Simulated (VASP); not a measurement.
# ScAlSbP3 (P4/mmm) in VASP: a series of runs

Runs on ScAlSbP3. Level: PBE. Tasks: single point, relaxation of cell and atoms.

Program: VASP 6.6.1. These are calculated values, not measurements. Logs are shortened: lines on timing, memory, paths and dates and some standing lists are left out, and cuts for length are marked.

**1. The cell of the first run**

It takes space group P4/mmm (No. 123, tetragonal). Conventional cell: a = 4.756 Å, b = 4.756 Å, c = 5.494 Å, α = 90.00°, β = 90.00°, γ = 90.00°. Sc (site symmetry 4/mmm) has 10 P at 2.75 to 3.63 Å and 4 Sb at 3.36 Å within 3.7 Å. Within 3.1 Å of Al (site symmetry 4/mmm) lie 4 P at 2.38 Å and 2 Sb at 2.75 Å. Sb (site symmetry 4/mmm) has 2 Al at 2.75 Å and 4 Sc at 3.36 Å and 8 P at 3.63 Å within 3.7 Å. P (site symmetry mmm) has 2 Al at 2.38 Å and 2 P at 2.38 Å within 3.1 Å. Within 3.1 Å of P (site symmetry 4/mmm) lie 4 P at 2.38 Å and 2 Sc at 2.75 Å.

The cell was generated, and may not be a known phase.

**2. Single point, PBE**

INCAR reads:

```
ALGO = Normal
EDIFF = 1E-6
ENCUT = 520
GGA = PE
ISIF = 2
ISMEAR = 0
LASPH = T
LCHARG = F
LREAL = F
LWAVE = F
NBANDS = 26
NELM = 100
PREC = Accurate
SIGMA = 0.1
```

KPOINTS reads:

```
k-points
0
Gamma
  4 4 4
```

POSCAR reads:

```
ScAlSbP3
1.0
    4.7560596798      0.0000000000      0.0000000000
    0.0000000000      4.7560596798      0.0000000000
    0.0000000000      0.0000000000      5.4941272642
Sc Al Sb P
1 1 1 3
Direct
    0.0000000000      0.0000000000      0.0000000000
    0.5000000000      0.5000000000      0.5000000000
    0.5000000000      0.5000000000      0.0000000000
    0.0000000000      0.5000000000      0.5000000000
    0.5000000000      0.0000000000      0.5000000000
    0.0000000000      0.0000000000      0.5000000000
```

Potentials or basis: VASP PAW PBE potentials, release 64 (Sc_sv, Al, Sb, P).

Command:

```bash
$ cat potpaw_PBE.64/Sc_sv/POTCAR potpaw_PBE.64/Al/POTCAR potpaw_PBE.64/Sb/POTCAR potpaw_PBE.64/P/POTCAR > POTCAR
$ mpirun -np 1 vasp_std > vasp.out
```

OUTCAR:

```text
EDIFF = 1E-6
   ENCUT = 520
   GGA = PE
   ISIF = 2
   ISMEAR = 0
   LASPH = T
   LREAL = F
   NELM = 100
   PREC = Accurate

 ion  position               nearest neighbor table
   1  0.000  0.000  0.000-   6 2.75   6 2.75   3 3.36   3 3.36   3 3.36   3 3.36
   2  0.500  0.500  0.500-   4 2.38   5 2.38   5 2.38   4 2.38   3 2.75   3 2.75
   3  0.500  0.500  0.000-   2 2.75   2 2.75   1 3.36   1 3.36   1 3.36   1 3.36
   4  0.000  0.500  0.500-   2 2.38   6 2.38   6 2.38   2 2.38
   5  0.500  0.000  0.500-   2 2.38   6 2.38   2 2.38   6 2.38
   6  0.000  0.000  0.500-   4 2.38   5 2.38   4 2.38   5 2.38   1 2.75   1 2.75

  LATTYP: Found a simple tetragonal cell.
 ALAT       =     4.7560596798
 C/A-ratio  =     1.1551846768

  Lattice vectors:

 A1 = (   4.7560596798,   0.0000000000,   0.0000000000)
 A2 = (   0.0000000000,   4.7560596798,   0.0000000000)
 A3 = (   0.0000000000,   0.0000000000,   5.4941272642)

Analysis of symmetry for initial positions (statically):
=====================================================================
 Subroutine PRICEL returns:
 Original cell was already a primitive cell.

 Routine SETGRP: Setting up the symmetry group for a
 simple tetragonal supercell.

 Subroutine GETGRP returns: Found 16 space group operations
 (whereof 16 operations were pure point group operations)
 out of a pool of 16 trial point group operations.

The static configuration has the point symmetry D_4h.

Analysis of symmetry for dynamics (positions and initial velocities):
=====================================================================
 Subroutine PRICEL returns:
 Original cell was already a primitive cell.

 Routine SETGRP: Setting up the symmetry group for a
 simple tetragonal supercell.

 Subroutine GETGRP returns: Found 16 space group operations
 (whereof 16 operations were pure point group operations)
 out of a pool of 16 trial point group operations.

The dynamic configuration has the point symmetry D_4h.

 Subroutine INISYM returns: Found 16 space group operations
 (whereof 16 operations are pure point group operations),
 and found     1 'primitive' translations

----------------------------------------------------------------------------------------

                                     Primitive cell

  volume of cell :     124.2777

  direct lattice vectors                    reciprocal lattice vectors
     4.756059680  0.000000000  0.000000000     0.210258085  0.000000000  0.000000000
     0.000000000  4.756059680  0.000000000     0.000000000  0.210258085  0.000000000
     0.000000000  0.000000000  5.494127264     0.000000000  0.000000000  0.182012529

  length of vectors
     4.756059680  4.756059680  5.494127264     0.210258085  0.210258085  0.182012529

  position of ions in fractional coordinates (direct lattice)
     0.000000000  0.000000000  0.000000000
     0.500000000  0.500000000  0.500000000
     0.500000000  0.500000000  0.000000000
     0.000000000  0.500000000  0.500000000
     0.500000000  0.000000000  0.500000000
     0.000000000  0.000000000  0.500000000

  ion indices of the primitive-cell ions
   primitive index   ion index
                 1           1
                 2           2
                 3           3
                 4           4
                 5           5
                 6           6

----------------------------------------------------------------------------------------

 KPOINTS: k-points

Automatic generation of k-mesh.
 Grid dimensions read from file:
 generate k-points for:    4    4    4

 Generating k-lattice:

  Cartesian coordinates                     Fractional coordinates (reciprocal lattice)
     0.052564521  0.000000000  0.000000000     0.250000000  0.000000000  0.000000000
     0.000000000  0.052564521  0.000000000     0.000000000  0.250000000  0.000000000
     0.000000000  0.000000000  0.045503132     0.000000000  0.000000000  0.250000000

  Length of vectors
     0.052564521  0.052564521  0.045503132

  Shift w.r.t. Gamma in fractional coordinates (k-lattice)
     0.000000000  0.000000000  0.000000000

 Subroutine IBZKPT returns following result:
 ===========================================

 Found     18 irreducible k-points:

 Following reciprocal coordinates:
            Coordinates               Weight
  0.000000  0.000000  0.000000      1.000000
  0.250000  0.000000  0.000000      4.000000
  0.500000  0.000000  0.000000      2.000000
  0.250000  0.250000  0.000000      4.000000
  0.500000  0.250000  0.000000      4.000000
  0.500000  0.500000  0.000000      1.000000
[... 10 lines left out ...]
  0.500000  0.250000  0.500000      4.000000
  0.500000  0.500000  0.500000      1.000000
   k-points           NKPTS =     18   k-points in BZ     NKDIM =     18   number of bands    NBANDS=     26
   number of dos      NEDOS =    301   number of ions     NIONS =      6
   total plane-waves  NPLWV =  54432
   dimension x,y,z NGX =    36 NGY =   36 NGZ =   42
   dimension x,y,z NGXF=    72 NGYF=   72 NGZF=   84
   ions per type =               1   1   1   3
   NGX,Y,Z   is equivalent  to a cutoff of  12.58, 12.58, 12.71 a.u.
   NGXF,Y,Z  is equivalent  to a cutoff of  25.17, 25.17, 25.42 a.u.
 SYSTEM =  unknown system
   PREC   = accura    normal or accurate (medium, high low for compatibility)
   ISTART =      0    job   : 0-new  1-cont  2-samecut
   ICHARG =      2    charge: 1-file 2-atom 10-const
   ISPIN  =      1    spin polarized calculation?
   LNONCOLLINEAR =      F non collinear calculations
   LSORBIT =      F    spin-orbit coupling
   LASPH  =      T    aspherical Exc in radial PAW
   ENCUT  =  520.0 eV  38.22 Ry    6.18 a.u.   8.84  8.84 10.22*2*pi/ulx,y,z
   NELM   =    100;   NELMIN=  2; NELMDL= -5     # of ELM steps
   EDIFF  = 0.1E-05   stopping-criterion for ELM
   LREAL  =      F    real-space projection
   EDIFFG = 0.1E-04   stopping-criterion for IOM
   NSW    =      0    number of steps for IOM
   IBRION =     -1    ionic relax: 0-MD 1-quasi-New 2-CG
   NFREE  =      0    steps in history (QN), initial steepest desc. (CG)
   ISIF   =      2    stress and relaxation
   ISYM   =      2    0-nonsym 1-usesym 2-fastsym
   POTIM  = 0.5000    time-step for ionic-motion
   TEBEG  =    0.0;   TEEND  =   0.0 temperature during run
   PSTRESS=    0.0 pullay stress
   NELECT =      34.0000    total number of electrons
   NUPDOWN=      -1.0000    fix difference up-down
   EMIN   =  10.00;   EMAX   =-10.00  energy-range for DOS
   EFERMI =   0.00;   METHOD = LEGACY
   ISMEAR =     0;   SIGMA  =   0.10  broadening in eV -4-tet -1-fermi 0-gaus
   EFERMI_NEDOS =   21; number of points for ismear=-14 and -15
   IALGO  =     38    algorithm
   IMIX   =      4    mixing-type and parameters
     AMIX     =   0.40;   BMIX     =  1.00
     AMIX_MAG =   1.60;   BMIX_MAG =  1.00
  volume/ion in A,a.u.               =      20.71       139.78
  Fermi-wavevector in a.u.,A,eV,Ry     =   1.062764  2.008332 15.367326  1.129467
  Thomas-Fermi vector in A             =   2.198226
   LORBIT       =      0    0 simple, 1 ext, 2 COOP (PROOUT), +10 PAW based schemes
   GGA     = PE    functional components
   LHFCALC =     F    Hartree Fock is set to
   AEXX    =    0.0000 exact exchange contribution
   IVDW    =     0    specifies the selected vdW correction
   LEPSILON=     F    determine dielectric tensor
   LRPA    =     F    only Hartree local field effects (RPA)
 non-spin polarized calculation
 Gauss-broadening in eV      SIGMA  =   0.10
  energy-cutoff  :      520.00
  volume of cell :      124.28
 maximum number of plane-waves:      3384
 NGX is ok and might be reduce to    36

 number of electron      34.0000005 magnetization

 Free energy of the ion-electron system (eV)
  ---------------------------------------------------
  ext. energy  EPLUGINS =         0.00000000
  ---------------------------------------------------
  free energy    TOTEN  =       -30.22449582 eV

  energy without entropy =      -30.19894486  energy(sigma->0) =      -30.21172034

 E-fermi :   6.4926     XC(G=0):  -9.9789

 val. band max:        6.4328321879   @ k =   0.5000   0.5000   0.5000
 cond. band min:       6.5311044394   @ k =   0.5000   0.0000   0.5000
 fundamental gap:      0.0982722516
 Fermi energy:         6.4926116138

 k-point     1 :       0.0000    0.0000    0.0000
  band No.  band energies     occupation
      1     -44.2807      2.00000
      2     -22.8859      2.00000
      3     -22.8859      2.00000
      4     -22.8362      2.00000
      5      -7.6670      2.00000
      6      -2.9436      2.00000
[... 18 lines left out ...]
     25       9.0540      0.00000
     26       9.4430      0.00000

 k-point     2 :       0.2500    0.0000    0.0000
  band No.  band energies     occupation
      1     -44.2807      2.00000
      2     -22.8873      2.00000
      3     -22.8856      2.00000
      4     -22.8360      2.00000
      5      -7.3288      2.00000
      6      -4.2065      2.00000
[... 18 lines left out ...]
     25      10.3440      0.00000
     26      11.0099      0.00000

 k-point     3 :       0.5000    0.0000    0.0000
  band No.  band energies     occupation
      1     -44.2806      2.00000
      2     -22.8887      2.00000
      3     -22.8854      2.00000
      4     -22.8359      2.00000
      5      -6.7057      2.00000
      6      -5.4375      2.00000
[... 18 lines left out ...]
     25       9.8150      0.00000
     26      11.0105      0.00000

 k-point     4 :       0.2500    0.2500    0.0000
  band No.  band energies     occupation
      1     -44.2806      2.00000
      2     -22.8871      2.00000
      3     -22.8870      2.00000
      4     -22.8359      2.00000
      5      -6.9861      2.00000
      6      -4.1354      2.00000
[... 18 lines left out ...]
     25      10.3298      0.00000
     26      10.7221      0.00000

 k-point     5 :       0.5000    0.2500    0.0000
  band No.  band energies     occupation
      1     -44.2806      2.00000
      2     -22.8885      2.00000
      3     -22.8868      2.00000
      4     -22.8358      2.00000
      5      -6.3368      2.00000
      6      -5.1792      2.00000
[... 18 lines left out ...]
     25       9.3068      0.00000
     26      10.6765      0.00000

 k-point     6 :       0.5000    0.5000    0.0000
  band No.  band energies     occupation
      1     -44.2806      2.00000
      2     -22.8883      2.00000
      3     -22.8883      2.00000
      4     -22.8357      2.00000
      5      -5.5159      2.00000
      6      -4.7926      2.00000
[... 253 lines left out ...]
 k-point    15 :       0.5000    0.0000    0.5000
  band No.  band energies     occupation
      1     -44.2806      2.00000
      2     -22.8886      2.00000
      3     -22.8853      2.00000
      4     -22.8381      2.00000
      5      -6.6035      2.00000
      6      -5.2478      2.00000
[... 18 lines left out ...]
     25       9.5853      0.00000
     26      10.0485      0.00000

 k-point    16 :       0.2500    0.2500    0.5000
  band No.  band energies     occupation
      1     -44.2806      2.00000
      2     -22.8870      2.00000
      3     -22.8870      2.00000
      4     -22.8381      2.00000
      5      -6.8630      2.00000
      6      -4.1078      2.00000
[... 18 lines left out ...]
     25      10.2357      0.00000
     26      10.3200      0.00000

 k-point    17 :       0.5000    0.2500    0.5000
  band No.  band energies     occupation
      1     -44.2806      2.00000
      2     -22.8884      2.00000
      3     -22.8868      2.00000
      4     -22.8380      2.00000
      5      -6.2348      2.00000
      6      -5.0356      2.00000
[... 18 lines left out ...]
     25      10.2953      0.00000
     26      10.7304      0.00000

 k-point    18 :       0.5000    0.5000    0.5000
  band No.  band energies     occupation
      1     -44.2805      2.00000
      2     -22.8882      2.00000
      3     -22.8882      2.00000
      4     -22.8378      2.00000
      5      -5.3814      2.00000
      6      -4.7644      2.00000
[... 18 lines left out ...]
     25       8.1699      0.00000
     26       9.4566      0.00000

------------------------ aborting loop because EDIFF is reached ----------------------------------------

  FORCE on cell =-STRESS in cart. coord.  units (eV):
  Direction    XX          YY          ZZ          XY          YZ          ZX
  --------------------------------------------------------------------------------------
  -------------------------------------------------------------------------------------
  Total       -0.1890054     -0.1890054      0.0477826      0.0000000     -0.0000000     -0.0000000
  in kB       -2.4366411     -2.4366411      0.6160096      0.0000000     -0.0000000     -0.0000000
  external PRESSURE =      -1.4190909 kB  Pullay stress =       0.0000000 kB

 VOLUME and BASIS-vectors are now :
 -----------------------------------------------------------------------------
  energy-cutoff  :      520.00
  volume of cell :      124.28
      direct lattice vectors                 reciprocal lattice vectors
     4.756059680  0.000000000  0.000000000     0.210258085  0.000000000  0.000000000
     0.000000000  4.756059680  0.000000000     0.000000000  0.210258085  0.000000000
     0.000000000  0.000000000  5.494127264     0.000000000  0.000000000  0.182012529

 POSITION                                       TOTAL-FORCE (eV/Angst)
 -----------------------------------------------------------------------------------
      0.00000      0.00000      0.00000         0.000000      0.000000      0.000000
      2.37803      2.37803      2.74706         0.000000      0.000000      0.000000
      2.37803      2.37803      0.00000         0.000000      0.000000      0.000000
      0.00000      2.37803      2.74706         0.000000      0.000000      0.000000
      2.37803      0.00000      2.74706         0.000000      0.000000      0.000000
      0.00000      0.00000      2.74706         0.000000      0.000000      0.000000
 -----------------------------------------------------------------------------------
    total drift:                                0.000000     -0.000000      0.000000

  FREE ENERGIE OF THE ION-ELECTRON SYSTEM (eV)
  ---------------------------------------------------
  free  energy   TOTEN  =       -30.2244958232 eV

  energy  without entropy=      -30.1989448555  energy(sigma->0) =      -30.21172034
```

Wall time 85 s (1 thread of Intel Xeon 6975P-C, shared host); peak memory 0.26 GiB.

What came out:

- Free energy: -30.2245 eV
- Pressure: -0.1 GPa
- Band gap on the k mesh: zero (bands 17 and 18 overlap by 0.37 eV)

Caveat: semilocal functionals underestimate gaps, and a narrow one can read as zero; spin-orbit coupling is left out, which moves the levels of the heavy elements.

[end of part 1 of 2]

The gap in the log of VASP goes by the Fermi energy; the results here count the filled bands.